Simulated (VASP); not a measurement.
Wanted: the native input for a VASP 6.6.1 run.

* Task: single point
* Functional: PBEsol
* Potentials or basis: VASP PAW PBE potentials, release 64 (K_sv)
* Cutoff: 400 eV
* k mesh: 2 × 2 × 2
* Occupations: methfessel-paxton, width 0.1 eV
* Spin: no spin polarisation
* Dipole correction: no
* Further INCAR settings: ALGO = Normal; EDIFF = 1e-06; NBANDS = 120

The structure of K (a cell with a defect) lies in POSCAR:

```
K
1.0
   -5.2360000000      5.2360000000    -10.4720000000
    5.2360000000     10.4720000000     -5.2360000000
    5.2360000000     -5.2360000000    -10.4720000000
K
23
Direct
    0.7126998871      0.3003605643      0.8687776857
    0.3964777481      0.0000000000      0.8620359428
    0.8721269013      0.0000000000      0.4155891156
    0.8341998316      0.3574659621      0.5036231054
    0.7873001129      0.6996394357      0.6312223143
    0.4887771036      0.0000000000      0.4786166112
    0.4869395486      0.3003605643      0.6312223143
    0.4190075119      0.6619849762      0.7500000000
    0.1035222519      0.0000000000      0.6379640572
    0.0809924881      0.3380150238      0.7500000000
    0.0130604514      0.6996394357      0.8687776857
    0.9542418493      0.3399711365      0.1319560205
    0.9063643188      0.6872713624      0.2500000000
    0.6278730987      0.0000000000      0.0844108844
    0.5936356812      0.3127286376      0.2500000000
    0.5457581507      0.6600288635      0.3680439795
    0.2500000000      0.0000000000      0.2500000000
    0.2057870142      0.3399711365      0.3680439795
    0.1916657937      0.6425340379      0.5036231054
    0.6658001684      0.6425340379     -0.0036231054
    0.3083342063      0.3574659621     -0.0036231054
    0.2942129858      0.6600288635      0.1319560205
    0.0112228964      0.0000000000      0.0213833888
```

These files were run (other wordings do the same):

INCAR

```
PREC = Accurate ; ENCUT = 400
EDIFF = 1E-6 ; ISMEAR = 1
SIGMA = 0.1 ; LREAL = F
LASPH = T ; NELM = 120
ALGO = Normal ; ISIF = 2
LWAVE = F ; LCHARG = T
GGA = PS ; LELF = T
LVHAR = T ; NBANDS = 120
GGA_COMPAT = F
```

KPOINTS

```
regular mesh
0
Gamma
  2 2 2
```

Potentials or basis: VASP PAW PBE potentials, release 64 (K_sv).

Run with:

```sh
$ cat potpaw_PBE.64/K_sv/POTCAR > POTCAR
$ mpirun -np 1 vasp_std > vasp.out
```

It gave:

```json
{"Pressure": "-0.1 GPa", "Largest force": "0.006 eV/Å", "Band gap on the k mesh": "zero (an odd number of electrons rules out a gap without spin polarisation)"}
```

Caveat: the PAW data sets were made with another functional, which shifts forces and pressure a little.

Run time: 27 min on 1 thread of AMD EPYC 7R43 64-Core Processor (Zen 3), on a shared host, peak memory 1.2 GiB.
